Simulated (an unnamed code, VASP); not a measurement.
One calculation of Mo3P5, two programs

Contents of INCAR:

```
PREC     = Accurate       # precision mode
ENCUT    = 600            # plane-wave cutoff, eV
EDIFF    = 1E-6           # SCF threshold, eV
ISMEAR   = 0              # smearing method
SIGMA    = 0.1            # smearing width, eV
LREAL    = False          # projectors in reciprocal space
LASPH    = True           # aspherical terms in the spheres
NELM     = 100            # most SCF steps
ALGO     = Normal         # electronic algorithm
ISIF     = 3              # what is computed and relaxed
LWAVE    = False          # write WAVECAR
LCHARG   = False          # write CHGCAR
GGA      = PE             # functional
IBRION   = 2              # ionic algorithm
NSW      = 100            # ionic steps
EDIFFG   = -0.01          # ionic threshold
```

KPOINTS

```
regular mesh
0
Gamma
  8 8 8
```

POSCAR

```
Mo3P5
1.0
    4.9456791156      0.0000000000      0.0000000000
    0.0000000000      4.9456791156      0.0000000000
    0.0000000000      0.0000000000      4.9456791156
Mo P
3 5
Direct
    0.5000000000      0.0000000000      0.0000000000
    0.0000000000      0.5000000000      0.0000000000
    0.0000000000      0.0000000000      0.5000000000
    0.0000000000      0.5000000000      0.5000000000
    0.5000000000      0.0000000000      0.5000000000
    0.5000000000      0.5000000000      0.0000000000
    0.5000000000      0.5000000000      0.5000000000
    0.0000000000      0.0000000000      0.0000000000
```

Input for the unnamed code:

```yaml
crystal:
  lattice:
    - [4.9456791156, 0.0, 0.0]
    - [0.0, 4.9456791156, 0.0]
    - [0.0, 0.0, 4.9456791156]
  atoms:
    - { symbol: Mo, position: [0.5, 0.0, 0.0] }
    - { symbol: Mo, position: [0.0, 0.5, 0.0] }
    - { symbol: Mo, position: [0.0, 0.0, 0.5] }
    - { symbol: P, position: [0.0, 0.5, 0.5] }
    - { symbol: P, position: [0.5, 0.0, 0.5] }
    - { symbol: P, position: [0.5, 0.5, 0.0] }
    - { symbol: P, position: [0.5, 0.5, 0.5] }
    - { symbol: P, position: [0.0, 0.0, 0.0] }
basis:
  ecutwfc: 420
kpoints:
  mp_grid: { grid: [8, 8, 8] }
hamiltonian:
  xc: pbe
scf:
  occupations: { method: gaussian, width: 0.1 }
output:
  forces: true
  stress: true
  eigenvalues: true
  write_density: true
  write_potential: true
  elf: true
  volumetric_format: npy
relax:
  adjacent_minimum: "off"
  f_tol: 0.01
  max_steps: 80
  cell: { stress_tol: 0.05 }
```

Alike in both runs: task relaxation of cell and atoms; functional PBE; k mesh 8 × 8 × 8; occupations gaussian, width 0.1 eV; no spin polarisation.

|  | VASP | unnamed code |
| --- | --- | --- |
| version | VASP 6.6.1 | unnamed code |
| potentials or method | VASP PAW PBE potentials, release 64 (Mo_sv, P) | scalar-relativistic, plane waves, PAW |
| plane-wave cutoff (eV) | 600 | 420 |
| valence electrons in the cell | 67 | 67 |

VASP gave:

```
gap on the k mesh at the Fermi level, each at its own relaxed structure (eV)  : none
relaxed volume (Å³/atom)                                                      : 15.15
relaxed length of the cell vector where the two differ most in proportion (Å) : 4.949
```

Estimate the unnamed code's values.

gap on the k mesh at the Fermi level, each at its own relaxed structure (eV): none; relaxed volume (Å³/atom): 15.16; relaxed length of the cell vector where the two differ most in proportion (Å): 4.950.

A gap of «none» marks a metal or a gap that the smearing closes.

Cost of the runs:

- unnamed code: 30 s of wall time on 1 thread of an Arm Neoverse V2, started by `dft run input.yaml --threads 1 --pin off --max-ram 2048MiB --backend cpu --events-out ev --progress --plain --runs-dir out`.

Each run was timed once on a shared host, so it is rough. The unnamed code's time covers its whole relaxation, of 3 steps. The unnamed code was a development build. These times show the scale of the cost.
